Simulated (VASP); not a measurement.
A run of VASP 6.6.1:

File POSCAR:

```
S
1.0
    0.0000000000      2.3822358173      2.3822358173
    2.3822358173      0.0000000000      2.3822358173
    2.3822358173      2.3822358173      0.0000000000
S
2
Direct
    0.0000000000      0.0000000000      0.0000000000
    0.2500000000      0.2500000000      0.2500000000
```

File INCAR.step1:

```
PREC = Accurate
ENCUT = 550
ISMEAR = -1
SIGMA = 0.05
LREAL = False
LASPH = True
NELM = 120
NBANDS = 13
GGA = PE
ALGO = Normal
EDIFF = 1E-5
LWAVE = True
LCHARG = False
GGA_COMPAT = False
```

Contents of INCAR.step2:

```
PREC = Accurate
ENCUT = 550
EDIFF = 1E-6
ISMEAR = -1
SIGMA = 0.05
LREAL = False
LASPH = True
NELM = 120
ALGO = Normal
ISIF = 2
LWAVE = False
LCHARG = False
METAGGA = R2SCAN
LMIXTAU = True
NBANDS = 13
ISTART = 1
GGA_COMPAT = False
```

Contents of KPOINTS:

```
Automatic mesh
0
Gamma
  7 7 7
```

Potentials or basis: VASP PAW PBE potentials, release 64 (S).

Launch:

```sh
$ cat potpaw_PBE.64/S/POTCAR > POTCAR
$ cp INCAR.step1 INCAR
$ mpirun -np 1 vasp_std > vasp.out
$ cp INCAR.step2 INCAR
$ mpirun -np 1 vasp_std > vasp.out
```

Hardware: 1 thread of Intel Xeon 8481C, on a shared host.

Q: Estimate the wall time of this run.

A: It took 44 s on 1 thread of Intel Xeon 8481C, on a shared host, peak memory 0.15 GiB. Counts: k points 20.
